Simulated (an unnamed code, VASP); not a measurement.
**AlCo: VASP beside the unnamed code**

```
Al Co
1.0
     2.79372    0.00000    0.00000
     0.00000    2.79372    0.00000
     0.00000    0.00000    2.79372
Al Co
1 1
Direct
  0.00000 0.00000 0.00000
  0.50000 0.50000 0.50000
```

Alike in both runs: functional LDA; k mesh 14 × 14 × 14; occupations gaussian, width 0.1 eV; no spin polarisation.

The unnamed code relaxed the structure, and its values are those at the end. VASP's run is a single point on that final structure, the one shown.

```csv
,VASP,unnamed code
version,VASP 6.6.1,unnamed code
potentials or method,"VASP PAW LDA potentials, release 64 (Al, Co)","scalar-relativistic, plane waves, PAW"
plane-wave cutoff (eV),520,420
valence electrons in the cell,12,20
```

|  | VASP | unnamed code | unnamed code less VASP |
| --- | --- | --- | --- |
| gap on the k mesh at the Fermi level (eV) | none | none | - |
| pressure (GPa) | 0.3 | 0.0 | -0.33 |

LDA's correlation is that of Perdew and Zunger in VASP and of Perdew and Wang (1992) in the unnamed code. A gap of «none» marks a metal or a gap that the smearing closes. VASP's potentials hold 12 valence electrons a cell and the unnamed code's 20, so a difference there can come from the potentials and not from the codes.

Cost of the runs:

- unnamed code: 14 s of wall time on 4 threads of an Intel Xeon at 2.5 GHz (Skylake/Cascade Lake), started by `dft run input.yaml --threads 4 --pin off --max-ram 8192MiB --backend cpu --events-out ev --progress --plain --runs-dir out`.

Each time is that of a single run on a host shared with other jobs, which can slow it. The unnamed code's time covers its whole relaxation, of 7 steps. The unnamed code was a development build.
